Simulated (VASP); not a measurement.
Here is a VASP 6.6.1 calculation.

POSCAR

```
ZnSe2O4
1.0
   -6.5567910000      0.0000000000      0.0000000000
    0.0989870000      6.2985430000      0.0000000000
    0.0000000000      0.0000000000    -13.0021900000
Zn Se O
2 4 8
Direct
    0.2886060000      0.0379060000      0.6921540000
    0.3236480000      0.5783560000      0.8572010000
    0.8043480000      0.8182640000      0.7655330000
    0.0785390000      0.0860230000      0.9563990000
    0.8164130000      0.3169740000      0.7865060000
    0.5612660000      0.0912970000      0.9597570000
    0.8243780000      0.2952610000      0.9324490000
    0.0148720000      0.5700180000      0.7596690000
    0.8432210000      0.8267760000      0.9396720000
    0.5794580000      0.5366360000      0.7693160000
    0.5820500000      0.1010140000      0.7891600000
    0.3115780000      0.8315730000      0.9581160000
    0.0335210000      0.0637950000      0.7852260000
    0.3473090000      0.2667520000      0.9703330000
```

Contents of INCAR.step1:

```
PREC = Accurate ; ENCUT = 580
ISMEAR = 1 ; SIGMA = 0.2611
LREAL = False ; LASPH = True
NELM = 120 ; NBANDS = 61
GGA = PE ; ALGO = Normal
EDIFF = 1E-5 ; LWAVE = True
LCHARG = False ; GGA_COMPAT = False
NELMDL = -8
```

Contents of INCAR.step2:

```
PREC = Accurate ; ENCUT = 580
EDIFF = 1E-6 ; ISMEAR = 1
SIGMA = 0.2611 ; LREAL = False
LASPH = True ; NELM = 120
ALGO = Normal ; ISIF = 2
LWAVE = False ; LCHARG = True
METAGGA = R2SCAN ; LMIXTAU = True
LELF = True ; LVHAR = True
NBANDS = 61 ; ISTART = 1
GGA_COMPAT = False
```

Contents of KPOINTS:

```
Automatic mesh
0
Gamma
  3 3 1
  0 0.5 0
```

Potentials or basis: VASP PAW PBE potentials, release 64 (Zn, Se, O).

Command:

```sh
$ cat potpaw_PBE.64/Zn/POTCAR potpaw_PBE.64/Se/POTCAR potpaw_PBE.64/O/POTCAR > POTCAR
$ cp INCAR.step1 INCAR
$ mpirun -np 1 vasp_std > vasp.out
$ cp INCAR.step2 INCAR
$ mpirun -np 1 vasp_std > vasp.out
```

(1) What does it give for the largest force?

(2) What does it give for the band gap on the k mesh?

Answers

(1) 3.910 eV/Å.

(2) 0.26 eV (least direct gap 0.35 eV).

Caveat: there is no dipole correction, which matters where the two faces differ; the PAW data sets were made with another functional, which shifts forces and pressure a little.

Run time: the r2SCAN single point behind this (14 atoms in its input) took 39 min (wall time) on one MPI rank of virtual AMD Turin. The host was shared with other jobs, which can slow a run.
